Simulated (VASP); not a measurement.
Set up this calculation in VASP 6.6.1, as the native input.

```yaml
Task: single point
Functional: PBE
Potentials_or_basis: VASP PAW PBE potentials, release 64 (In_d, P)
Cutoff: 520 eV
k_mesh: 12 × 12 × 12
Occupations: gaussian, width 0.15 eV
Spin: no spin polarisation
Dipole_correction: no
Further_INCAR_settings: ALGO = Normal; EDIFF = 1e-06; NBANDS = 46
```

The structure of InP lies in POSCAR:

```
InP
1.0
    5.5403208292      0.0000000000      0.0000000000
    0.0000000000     -5.5403208292      0.0000000000
    0.0000000000      0.0000000000     -5.5403208292
In P
4 4
Direct
    0.0000000000      1.0000000000      1.0000000000
    0.5000000000      0.5000000000      1.0000000000
    0.5000000000      1.0000000000      0.5000000000
    0.0000000000      0.5000000000      0.5000000000
    0.5000000000      0.0000000000      0.0000000000
    0.0000000000      0.5000000000      0.0000000000
    0.0000000000      0.0000000000      0.5000000000
    0.5000000000      0.5000000000      0.5000000000
```

The input as run:

INCAR

```
PREC = Accurate
ENCUT = 520
EDIFF = 1E-6
ISMEAR = 0
SIGMA = 0.15
LREAL = F
LASPH = T
NELM = 80
ALGO = Normal
ISIF = 2
LWAVE = F
LCHARG = F
GGA = PE
NBANDS = 46
```

KPOINTS

```
Automatic mesh
0
Gamma
  12 12 12
```

Potentials or basis: VASP PAW PBE potentials, release 64 (In_d, P).

Command:

```bash
$ cat potpaw_PBE.64/In_d/POTCAR potpaw_PBE.64/P/POTCAR > POTCAR
$ mpirun -np 1 vasp_std > vasp.out
```

It gave:

- Pressure: -0.1 GPa
- Band gap on the k mesh: zero (bands 36 and 37 overlap by 1.60 eV)

Caveat: spin-orbit coupling is left out, which moves the levels of the heavy elements.

Wall time 17 min on 1 thread of AMD EPYC 7R13, with other jobs on the host, peak memory 0.59 GiB.
